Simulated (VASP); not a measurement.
A run of VASP 6.6.1:

Contents of POSCAR:

```
RbBr
1.0
    4.1018092052      0.0000000000      0.0000000000
    0.0000000000      4.1018092052      0.0000000000
    0.0000000000      0.0000000000      4.3117507785
Rb Br
1 1
Direct
    0.0000000000      0.0000000000      0.0000000000
    0.5000000000      0.5000000000      0.5000000000
```

Contents of INCAR.step1:

```
PREC = Accurate
ENCUT = 520
ISMEAR = 0
SIGMA = 0.02
LREAL = F
LASPH = T
NELM = 100
NBANDS = 15
GGA = PE
ALGO = Normal
EDIFF = 1E-4
LWAVE = T
LCHARG = F
```

Contents of INCAR.step2:

```
PREC = Accurate
ENCUT = 520
EDIFF = 1E-6
ISMEAR = 0
SIGMA = 0.02
LREAL = F
LASPH = T
NELM = 100
ALGO = Normal
ISIF = 2
LWAVE = F
LCHARG = F
METAGGA = R2SCAN
LMIXTAU = T
NBANDS = 15
ISTART = 1
```

The input KPOINTS:

```
regular mesh
0
Gamma
  6 6 6
```

Potentials or basis: VASP PAW PBE potentials, release 64 (Rb_sv, Br).

Launch:

```sh
$ cat potpaw_PBE.64/Rb_sv/POTCAR potpaw_PBE.64/Br/POTCAR > POTCAR
$ cp INCAR.step1 INCAR
$ mpirun -np 1 vasp_std > vasp.out
$ cp INCAR.step2 INCAR
$ mpirun -np 1 vasp_std > vasp.out
```

Hardware: 1 thread of Intel(R) Xeon(R) 6975P-C (Granite Rapids), on a shared host.

Question: How long does it take, and how much memory?

Answer: Wall time 44 s on 1 thread of Intel(R) Xeon(R) 6975P-C (Granite Rapids), on a shared host, peak memory 0.2 GiB. Counts: k points 40.
